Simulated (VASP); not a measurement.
# S (Fd-3m) in VASP: further runs

The runs below take S through single point, relaxation of cell and atoms, with PBE.

Everything below comes from runs of VASP 6.6.1. Logs are shortened: lines on timing, memory, paths and dates and some standing lists are left out, and cuts for length are marked.

## Step 1: The cell of the first run

It takes space group Fd-3m (No. 227, cubic). Conventional cell: a = 5.786 Å, b = 5.786 Å, c = 5.786 Å, α = 90.00°, β = 90.00°, γ = 90.00°. Within 3.3 Å of S (site symmetry -43m) lie 4 S at 2.51 Å.

This isn't the form of S at room conditions, which is orthorhombic, of S8 rings.

## Step 2: Single point, PBE

Input file INCAR:

```
PREC     = Accurate       # precision mode
ENCUT    = 500            # plane-wave cutoff, eV
EDIFF    = 1E-6           # SCF threshold, eV
ISMEAR   = 0              # smearing method
SIGMA    = 0.1            # smearing width, eV
LREAL    = False          # projectors in reciprocal space
LASPH    = True           # aspherical terms in the spheres
NELM     = 120            # most SCF steps
ALGO     = Normal         # electronic algorithm
ISIF     = 2              # what is computed and relaxed
LWAVE    = False          # write WAVECAR
LCHARG   = False          # write CHGCAR
GGA      = PE             # functional
NBANDS   = 13             # bands
GGA_COMPAT= False
```

Input file KPOINTS:

```
regular mesh
0
Gamma
  6 6 6
```

Input file POSCAR:

```
S
1.0
    0.0000000000      2.8931924670      2.8931924670
    2.8931924670      0.0000000000      2.8931924670
    2.8931924670      2.8931924670      0.0000000000
S
2
Direct
    0.5000000000      0.5000000000      0.5000000000
    0.7500000000      0.7500000000      0.7500000000
```

Potentials or basis: VASP PAW PBE potentials, release 64 (S).

The run is started by

```console
> cat potpaw_PBE.64/S/POTCAR > POTCAR
> mpirun -np 1 vasp_std > vasp.out
```

OUTCAR:

```text
PREC = Accurate
   ENCUT = 500
   EDIFF = 1E-6
   ISMEAR = 0
   LREAL = False
   LASPH = True
   NELM = 120
   ISIF = 2
   GGA = PE

 ion  position               nearest neighbor table
   1  0.500  0.500  0.500-   2 2.51   2 2.51   2 2.51   2 2.51
   2  0.750  0.750  0.750-   1 2.51   1 2.51   1 2.51   1 2.51

  LATTYP: Found a face centered cubic cell.
 ALAT       =     5.7863849340

  Lattice vectors:

 A1 = (   0.0000000000,   2.8931924670,   2.8931924670)
 A2 = (   2.8931924670,   0.0000000000,   2.8931924670)
 A3 = (   2.8931924670,   2.8931924670,   0.0000000000)

Analysis of symmetry for initial positions (statically):
=====================================================================
 Subroutine PRICEL returns:
 Original cell was already a primitive cell.

 Routine SETGRP: Setting up the symmetry group for a
 face centered cubic supercell.

 Subroutine GETGRP returns: Found 48 space group operations
 (whereof 24 operations were pure point group operations)
 out of a pool of 48 trial point group operations.

The static configuration has the point symmetry T_d .
 The point group associated with its full space group is O_h .

Analysis of symmetry for dynamics (positions and initial velocities):
=====================================================================
 Subroutine PRICEL returns:
 Original cell was already a primitive cell.

 Routine SETGRP: Setting up the symmetry group for a
 face centered cubic supercell.

 Subroutine GETGRP returns: Found 48 space group operations
 (whereof 24 operations were pure point group operations)
 out of a pool of 48 trial point group operations.

The dynamic configuration has the point symmetry T_d .
 The point group associated with its full space group is O_h .

 Subroutine INISYM returns: Found 48 space group operations
 (whereof 24 operations are pure point group operations),
 and found     1 'primitive' translations

----------------------------------------------------------------------------------------

                                     Primitive cell

  volume of cell :      48.4353

  direct lattice vectors                    reciprocal lattice vectors
     0.000000000  2.893192467  2.893192467    -0.172819474  0.172819474  0.172819474
     2.893192467  0.000000000  2.893192467     0.172819474 -0.172819474  0.172819474
     2.893192467  2.893192467  0.000000000     0.172819474  0.172819474 -0.172819474

  length of vectors
     4.091592025  4.091592025  4.091592025     0.299332109  0.299332109  0.299332109

  position of ions in fractional coordinates (direct lattice)
     0.500000000  0.500000000  0.500000000
     0.750000000  0.750000000  0.750000000

  ion indices of the primitive-cell ions
   primitive index   ion index
                 1           1
                 2           2

----------------------------------------------------------------------------------------

 KPOINTS: regular mesh

Automatic generation of k-mesh.
 Grid dimensions read from file:
 generate k-points for:    6    6    6

 Generating k-lattice:

  Cartesian coordinates                     Fractional coordinates (reciprocal lattice)
    -0.028803246  0.028803246  0.028803246     0.166666667  0.000000000  0.000000000
     0.028803246 -0.028803246  0.028803246     0.000000000  0.166666667  0.000000000
     0.028803246  0.028803246 -0.028803246     0.000000000  0.000000000  0.166666667

  Length of vectors
     0.049888685  0.049888685  0.049888685

  Shift w.r.t. Gamma in fractional coordinates (k-lattice)
     0.000000000  0.000000000  0.000000000

 Subroutine IBZKPT returns following result:
 ===========================================

 Found     16 irreducible k-points:

 Following reciprocal coordinates:
            Coordinates               Weight
  0.000000  0.000000  0.000000      1.000000
  0.166667  0.000000  0.000000      8.000000
  0.333333  0.000000  0.000000      8.000000
  0.500000  0.000000  0.000000      4.000000
  0.166667  0.166667  0.000000      6.000000
  0.333333  0.166667  0.000000     24.000000
[... 8 lines left out ...]
 -0.333333  0.333333  0.166667     24.000000
 -0.333333  0.500000  0.166667     12.000000
   k-points           NKPTS =     16   k-points in BZ     NKDIM =     16   number of bands    NBANDS=     13
   number of dos      NEDOS =    301   number of ions     NIONS =      2
   total plane-waves  NPLWV =  27000
   dimension x,y,z NGX =    30 NGY =   30 NGZ =   30
   dimension x,y,z NGXF=    60 NGYF=   60 NGZF=   60
   ions per type =               2
   NGX,Y,Z   is equivalent  to a cutoff of  12.19, 12.19, 12.19 a.u.
   NGXF,Y,Z  is equivalent  to a cutoff of  24.38, 24.38, 24.38 a.u.
 SYSTEM =  unknown system
   PREC   = accura    normal or accurate (medium, high low for compatibility)
   ISTART =      0    job   : 0-new  1-cont  2-samecut
   ICHARG =      2    charge: 1-file 2-atom 10-const
   ISPIN  =      1    spin polarized calculation?
   LNONCOLLINEAR =      F non collinear calculations
   LSORBIT =      F    spin-orbit coupling
   LASPH  =      T    aspherical Exc in radial PAW
   ENCUT  =  500.0 eV  36.75 Ry    6.06 a.u.   7.46  7.46  7.46*2*pi/ulx,y,z
   NELM   =    120;   NELMIN=  2; NELMDL= -5     # of ELM steps
   EDIFF  = 0.1E-05   stopping-criterion for ELM
   LREAL  =      F    real-space projection
   EDIFFG = 0.1E-04   stopping-criterion for IOM
   NSW    =      0    number of steps for IOM
   IBRION =     -1    ionic relax: 0-MD 1-quasi-New 2-CG
   NFREE  =      0    steps in history (QN), initial steepest desc. (CG)
   ISIF   =      2    stress and relaxation
   ISYM   =      2    0-nonsym 1-usesym 2-fastsym
   POTIM  = 0.5000    time-step for ionic-motion
   TEBEG  =    0.0;   TEEND  =   0.0 temperature during run
   PSTRESS=    0.0 pullay stress
   NELECT =      12.0000    total number of electrons
   NUPDOWN=      -1.0000    fix difference up-down
   EMIN   =  10.00;   EMAX   =-10.00  energy-range for DOS
   EFERMI =   0.00;   METHOD = LEGACY
   ISMEAR =     0;   SIGMA  =   0.10  broadening in eV -4-tet -1-fermi 0-gaus
   EFERMI_NEDOS =   21; number of points for ismear=-14 and -15
   IALGO  =     38    algorithm
   IMIX   =      4    mixing-type and parameters
     AMIX     =   0.40;   BMIX     =  1.00
     AMIX_MAG =   1.60;   BMIX_MAG =  1.00
  volume/ion in A,a.u.               =      24.22       163.43
  Fermi-wavevector in a.u.,A,eV,Ry     =   1.028209  1.943033 14.384257  1.057213
  Thomas-Fermi vector in A             =   2.162193
   LORBIT       =      0    0 simple, 1 ext, 2 COOP (PROOUT), +10 PAW based schemes
   GGA     = PE    functional components
   LHFCALC =     F    Hartree Fock is set to
   AEXX    =    0.0000 exact exchange contribution
   IVDW    =     0    specifies the selected vdW correction
   LEPSILON=     F    determine dielectric tensor
   LRPA    =     F    only Hartree local field effects (RPA)
 non-spin polarized calculation
 Gauss-broadening in eV      SIGMA  =   0.10
  energy-cutoff  :      500.00
  volume of cell :       48.44
 maximum number of plane-waves:      1247
 NGX is ok and might be reduce to    30

 number of electron      11.9999997 magnetization

 Free energy of the ion-electron system (eV)
  ---------------------------------------------------
  ext. energy  EPLUGINS =         0.00000000
  ---------------------------------------------------
  free energy    TOTEN  =        -6.25595690 eV

  energy without entropy =       -6.24389765  energy(sigma->0) =       -6.24992727

 E-fermi :   3.4438     XC(G=0):  -8.7084

 val. band max:        3.4200042188   @ k =   0.1667   0.1667   0.0000
 cond. band min:       3.4466166474   @ k =  -0.3333   0.3333   0.0000
 fundamental gap:      0.0266124286
 Fermi energy:         3.4438044994

 k-point     1 :       0.0000    0.0000    0.0000
  band No.  band energies     occupation
      1     -12.2879      2.00000
      2      -5.6422      2.00000
      3      -0.3756      2.00000
      4      -0.3756      2.00000
      5      -0.3756      2.00000
      6       2.5334      2.00000
      7       2.5334      2.00000
      8       2.5334      2.00000
      9       9.0709      0.00000
     10      11.3258      0.00000
     11      11.3258      0.00000
     12      14.0106      0.00000
     13      14.0106      0.00000

 k-point     2 :       0.1667    0.0000    0.0000
  band No.  band energies     occupation
      1     -12.0662      2.00000
      2      -6.3104      2.00000
      3      -0.6171      2.00000
      4      -0.6171      2.00000
      5      -0.3765      2.00000
      6       2.9009      2.00000
      7       2.9009      2.00000
      8       3.0208      2.00000
      9       9.8552      0.00000
     10      10.8916      0.00000
     11      10.8916      0.00000
     12      13.5738      0.00000
     13      15.2644      0.00000

 k-point     3 :       0.3333    0.0000    0.0000
  band No.  band energies     occupation
      1     -11.4895      2.00000
      2      -7.5958      2.00000
      3      -0.9842      2.00000
      4      -0.9842      2.00000
      5      -0.6277      2.00000
      6       3.4696      0.71525
      7       3.4696      0.71525
      8       4.4445      0.00000
      9      10.7029      0.00000
     10      11.0621      0.00000
     11      11.0621      0.00000
     12      13.1572      0.00000
     13      15.2450      0.00000
[... 177 lines left out ...]
 k-point    15 :      -0.3333    0.3333    0.1667
  band No.  band energies     occupation
      1     -10.4447      2.00000
      2      -9.0544      2.00000
      3      -2.4333      2.00000
      4      -1.7816      2.00000
      5       1.4863      2.00000
      6       3.1447      1.99998
      7       4.7572      0.00000
      8       4.9592      0.00000
      9       9.3842      0.00000
     10      10.4799      0.00000
     11      12.4860      0.00000
     12      14.4633      0.00000
     13      15.9039      0.00000

 k-point    16 :      -0.3333    0.5000    0.1667
  band No.  band energies     occupation
      1      -9.7779      2.00000
      2      -9.7779      2.00000
      3      -2.2050      2.00000
      4      -2.2050      2.00000
      5       2.1613      2.00000
      6       2.1613      2.00000
      7       5.1966      0.00000
      8       5.1966      0.00000
      9       9.8797      0.00000
     10       9.8797      0.00000
     11      13.5985      0.00000
     12      13.5985      0.00000
     13      16.5815      0.00000

------------------------ aborting loop because EDIFF is reached ----------------------------------------

  FORCE on cell =-STRESS in cart. coord.  units (eV):
  Direction    XX          YY          ZZ          XY          YZ          ZX
  --------------------------------------------------------------------------------------
  -------------------------------------------------------------------------------------
  Total       -0.0613930     -0.0613930     -0.0613930      0.0000000      0.0000000      0.0000000
  in kB       -2.0308026     -2.0308026     -2.0308026      0.0000000      0.0000000      0.0000000
  external PRESSURE =      -2.0308026 kB  Pullay stress =       0.0000000 kB

 VOLUME and BASIS-vectors are now :
 -----------------------------------------------------------------------------
  energy-cutoff  :      500.00
  volume of cell :       48.44
      direct lattice vectors                 reciprocal lattice vectors
     0.000000000  2.893192467  2.893192467    -0.172819474  0.172819474  0.172819474
     2.893192467  0.000000000  2.893192467     0.172819474 -0.172819474  0.172819474
     2.893192467  2.893192467  0.000000000     0.172819474  0.172819474 -0.172819474

 POSITION                                       TOTAL-FORCE (eV/Angst)
 -----------------------------------------------------------------------------------
      2.89319      2.89319      2.89319         0.000000      0.000000      0.000000
      4.33979      4.33979      4.33979        -0.000000     -0.000000     -0.000000
 -----------------------------------------------------------------------------------
    total drift:                                0.000000     -0.000000     -0.000000

  FREE ENERGIE OF THE ION-ELECTRON SYSTEM (eV)
  ---------------------------------------------------
  free  energy   TOTEN  =        -6.2559568951 eV

  energy  without entropy=       -6.2438976531  energy(sigma->0) =       -6.24992727
```

Run time: 15 s. Hardware: 1 thread of Intel Xeon 8259CL, shared host; peak memory 0.15 GiB.

What came out:

```yaml
Free_energy: -6.2560 eV
Pressure: -0.2 GPa
Band_gap_on_the_k_mesh: zero (bands 6 and 7 overlap by 1.15 eV)
```

## Step 3: Single point, PBE

This run uses another cell than the first one, of 31.65 Å³/atom.

Input file INCAR:

```
SYSTEM = S
PREC = Accurate ; ENCUT = 500
EDIFF = 1E-6 ; ISMEAR = 0
SIGMA = 0.1 ; LREAL = .FALSE.
LASPH = .TRUE. ; NELM = 120
ALGO = Normal ; ISIF = 2
LWAVE = .FALSE. ; LCHARG = .FALSE.
GGA = PE ; NBANDS = 13
GGA_COMPAT = .FALSE.
```

Input file KPOINTS:

```
Automatic mesh
0
G
  6 6 6
  0 0 0
```

Input file POSCAR:

```
S
1.0
    0.0000000000      3.1630560329      3.1630560329
    3.1630560329      0.0000000000      3.1630560329
    3.1630560329      3.1630560329      0.0000000000
S
2
Direct
    0.5000000000      0.5000000000      0.5000000000
    0.7500000000      0.7500000000      0.7500000000
```

Potentials or basis: VASP PAW PBE potentials, release 64 (S).

The run is started by

```console
> cat potpaw_PBE.64/S/POTCAR > POTCAR
> mpirun -np 1 vasp_std > vasp.out
```

It took 20 s on 1 thread of Intel Xeon 8259CL, shared host; peak memory 0.19 GiB.

Results (log left out):

```yaml
Free_energy: -5.8434 eV
Pressure: -7.2 GPa
Band_gap_on_the_k_mesh: zero (bands 6 and 7 overlap by 0.82 eV)
```

Levels at points of the mesh, in eV from the Fermi level:
| k point | band 4 | band 5 | band 6 | band 7 | band 8 | band 9 |
| --- | --- | --- | --- | --- | --- | --- |
| (0.00, 0.00, 0.00) | -2.81 | -2.81 | -0.51 | -0.51 | -0.51 | 5.59 |
| (0.50, 0.00, 0.00) | -3.36 | -3.36 | 0.31 | 0.31 | 1.04 | 7.57 |
| (0.50, 0.50, 0.00) | -3.97 | -1.52 | -1.52 | 1.50 | 1.50 | 6.86 |

Caveat: the cell stands under tension.

[end of part 1 of 2]

The gap in the log of VASP goes by the Fermi energy; the results here count the filled bands.